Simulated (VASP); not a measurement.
# Ge in VASP: notebook, part 2 of 2

VASP 6.6.1.

## Step 4: Single point, PBEsol

This run uses another cell than the first one, of 22.82 Å³/atom.

INCAR reads:

```
PREC = Accurate
ENCUT = 520
EDIFF = 1E-6
ISMEAR = -1
SIGMA = 0.05
LREAL = False
LASPH = True
NELM = 60
ALGO = Normal
ISIF = 2
LWAVE = False
LCHARG = False
GGA = PS
NBANDS = 66
```

KPOINTS reads:

```
Automatic mesh
0
Gamma
  7 7 2
```

POSCAR reads:

```
Ge
1.0
    4.0031158814     -0.0200155794      0.0000000000
   -2.0188919409      3.4768078373      0.0000000000
    0.0000000000      0.0000000000     13.1567068600
Ge
8
Direct
    0.3333333333      0.6666666667      0.1559415700
    0.6666666667      0.3333333333      0.8440584300
    0.6666666667      0.3333333333      0.6559415700
    0.3333333333      0.6666666667      0.3440584300
    0.0000000000      0.0000000000      0.0931488400
    0.0000000000      0.0000000000      0.9068511600
    0.0000000000      0.0000000000      0.5931488400
    0.0000000000      0.0000000000      0.4068511600
```

Potentials or basis: VASP PAW PBE potentials, release 64 (Ge_d).

Launch:

```bash
> cat potpaw_PBE.64/Ge_d/POTCAR > POTCAR
> mpirun -np 1 vasp_std > vasp.out
```

OUTCAR:

```text
PREC = Accurate
   ENCUT = 520
   EDIFF = 1E-6
   ISMEAR = -1
   LREAL = False
   LASPH = True
   NELM = 60
   ISIF = 2
   GGA = PS

 ion  position               nearest neighbor table
   1  0.333  0.667  0.156-   5 2.45   5 2.45   5 2.46   4 2.47
   2  0.667  0.333  0.844-   6 2.45   6 2.45   6 2.46   3 2.47
   3  0.667  0.333  0.656-   7 2.45   7 2.45   7 2.46   2 2.47
   4  0.333  0.667  0.344-   8 2.45   8 2.45   8 2.46   1 2.47
   5  0.000  0.000  0.093-   1 2.45   6 2.45   1 2.45   1 2.46
   6  0.000  0.000  0.907-   2 2.45   5 2.45   2 2.45   2 2.46
   7  0.000  0.000  0.593-   3 2.45   8 2.45   3 2.45   3 2.46
   8  0.000  0.000  0.407-   4 2.45   7 2.45   4 2.45   4 2.46

  LATTYP: Found a simple monoclinic cell.
 ALAT       =     3.9857944453
 B/A-ratio  =     3.3008994921
 C/A-ratio  =     1.0043583469
 COS(beta)  =    -0.4934813925

  Lattice vectors:

 A1 = (   1.9842239405,   3.4567922579,   0.0000000000)
 A2 = (   0.0000000000,   0.0000000000, -13.1567068600)
 A3 = (  -4.0031158814,   0.0200155794,   0.0000000000)

Analysis of symmetry for initial positions (statically):
=====================================================================
 Subroutine PRICEL returns:
 Original cell was already a primitive cell.

 Routine SETGRP: Setting up the symmetry group for a
 simple monoclinic supercell.

 Subroutine GETGRP returns: Found  4 space group operations
 (whereof  2 operations were pure point group operations)
 out of a pool of  4 trial point group operations.

The static configuration has the point symmetry S_2 .
 The point group associated with its full space group is C_2h.

Analysis of symmetry for dynamics (positions and initial velocities):
=====================================================================
 Subroutine PRICEL returns:
 Original cell was already a primitive cell.

 Routine SETGRP: Setting up the symmetry group for a
 simple monoclinic supercell.

 Subroutine GETGRP returns: Found  4 space group operations
[... 141 lines left out ...]
   GGA     = PS    functional components
   LHFCALC =     F    Hartree Fock is set to
   AEXX    =    0.0000 exact exchange contribution
   IVDW    =     0    specifies the selected vdW correction
   LEPSILON=     F    determine dielectric tensor
   LRPA    =     F    only Hartree local field effects (RPA)
 non-spin polarized calculation
  energy-cutoff  :      520.00
  volume of cell :      182.58
 maximum number of plane-waves:      4975
 NGX is ok and might be reduce to    30

 number of electron     112.0000136 magnetization

 Free energy of the ion-electron system (eV)
  ---------------------------------------------------
  ext. energy  EPLUGINS =         0.00000000
  ---------------------------------------------------
  free energy    TOTEN  =       -39.39597689 eV

  energy without entropy =      -39.39242257  energy(sigma->0) =      -39.39419973

 E-fermi :   4.8250     XC(G=0): -10.0872

 val. band max:        4.8215497960   @ k =   0.0000   0.0000   0.0000
 cond. band min:       4.8512918734   @ k =   0.0000   0.0000   0.0000
 fundamental gap:      0.0297420774
 Fermi energy:         4.8249504177

 k-point     1 :       0.0000    0.0000    0.0000
  band No.  band energies     occupation
      1     -20.0043      2.00000
      2     -19.9976      2.00000
      3     -19.9955      2.00000
      4     -19.9906      2.00000
      5     -19.9887      2.00000
      6     -19.9842      2.00000
[... 1645 lines left out ...]
     65       9.1037      0.00000
     66       9.6980      0.00000

 [... further k-points ...]

------------------------ aborting loop because EDIFF is reached ----------------------------------------

  FORCE on cell =-STRESS in cart. coord.  units (eV):
  Direction    XX          YY          ZZ          XY          YZ          ZX
  --------------------------------------------------------------------------------------
  -------------------------------------------------------------------------------------
  Total        0.0800016      0.0754187     -0.3515118      0.7600144      0.0000000      0.0000000
  in kB        0.7020142      0.6617995     -3.0845169      6.6691288      0.0000000      0.0000000
  external PRESSURE =      -0.5735678 kB  Pullay stress =       0.0000000 kB

 VOLUME and BASIS-vectors are now :
 -----------------------------------------------------------------------------
  energy-cutoff  :      520.00
  volume of cell :      182.58
      direct lattice vectors                 reciprocal lattice vectors
     4.003115881 -0.020015579  0.000000000     0.250532798  0.145477884  0.000000000
    -2.018891941  3.476807837  0.000000000     0.001442288  0.288457652  0.000000000
     0.000000000  0.000000000 13.156706860     0.000000000  0.000000000  0.076006862

 POSITION                                       TOTAL-FORCE (eV/Angst)
 -----------------------------------------------------------------------------------
     -0.01156      2.31120      2.05168        -0.072000     -0.001322     -0.005232
      1.99578      1.14559     11.10503         0.072000      0.001322      0.005232
      1.99578      1.14559      8.63003         0.072000      0.001322     -0.005232
     -0.01156      2.31120      4.52668        -0.072000     -0.001322      0.005232
      0.00000      0.00000      1.22553         0.071550      0.001335      0.009810
      0.00000      0.00000     11.93117        -0.071550     -0.001335     -0.009810
      0.00000      0.00000      7.80389        -0.071550     -0.001335      0.009810
      0.00000      0.00000      5.35282         0.071550      0.001335     -0.009810
 -----------------------------------------------------------------------------------
    total drift:                                0.000000      0.000000      0.000000

  FREE ENERGIE OF THE ION-ELECTRON SYSTEM (eV)
  ---------------------------------------------------
  free  energy   TOTEN  =       -39.3959768882 eV

  energy  without entropy=      -39.3924225679  energy(sigma->0) =      -39.39419973
```

stdout:

```text
POSCAR found type information on POSCAR Ge
 POSCAR found :  1 types and       8 ions
 scaLAPACK will be used
 -----------------------------------------------------------------------------
|                                                                             |
|                                                                             |
|     You enforced a specific xc type in the INCAR file but a different       |
|     I HOPE YOU KNOW WHAT YOU ARE DOING!                                     |
|                                                                             |
 -----------------------------------------------------------------------------

 LDA part: xc-table for (Slater+PW92), standard interpolation
 POSCAR, INCAR and KPOINTS ok, starting setup
 FFT: planning ... GRIDC
 FFT: planning ... GRID_SOFT
 FFT: planning ... GRID
 WAVECAR not read
 entering main loop
```

Run time: 13 min. Hardware: 1 thread of Intel Xeon 8481C, shared host; peak memory 0.53 GiB.

What came out:

```
Free energy            : -39.3960 eV
Pressure               : -0.1 GPa
Largest force          : 0.072 eV/Å
Band gap on the k mesh : 0.03 eV
```

Forces in eV/Å, atoms in the order of the input:
```
Ge  -0.072 -0.001 -0.005
Ge   0.072  0.001  0.005
Ge   0.072  0.001 -0.005
Ge  -0.072 -0.001  0.005
Ge   0.072  0.001  0.010
Ge  -0.072 -0.001 -0.010
Ge  -0.072 -0.001  0.010
Ge   0.072  0.001 -0.010
```

Caveat: the PAW data sets were made with another functional, which shifts forces and pressure a little. A k mesh can miss the band edges.

## Step 5: Overview

```csv
cell,k mesh,gap on the mesh (eV),pressure (GPa),largest force (eV/Å)
"a = 4.030, b = 4.030, c = 13.244 Å, angles 90.0, 90.0, 120.0°, 8 atoms",8 × 8 × 2,0.08,-1.4,0.01
"a = 4.056, b = 4.056, c = 13.330 Å, angles 90.0, 90.0, 120.0°, 8 atoms",8 × 8 × 2,0.08,-2.5,0.02
"a = 4.003, b = 4.020, c = 13.157 Å, angles 90.0, 90.0, 120.4°, 8 atoms",7 × 7 × 2,0.03,-0.1,0.07
```

Alike in all rows: task single point; level PBEsol; potentials or basis VASP PAW PBE potentials, release 64 (Ge_d); no spin polarisation; cutoff (eV) 520; smearing fermi-dirac 0.05 eV.

Caveats: the PAW data sets were made with another functional, which shifts forces and pressure a little.

Absolute energies hang on the potentials; compare differences alone.
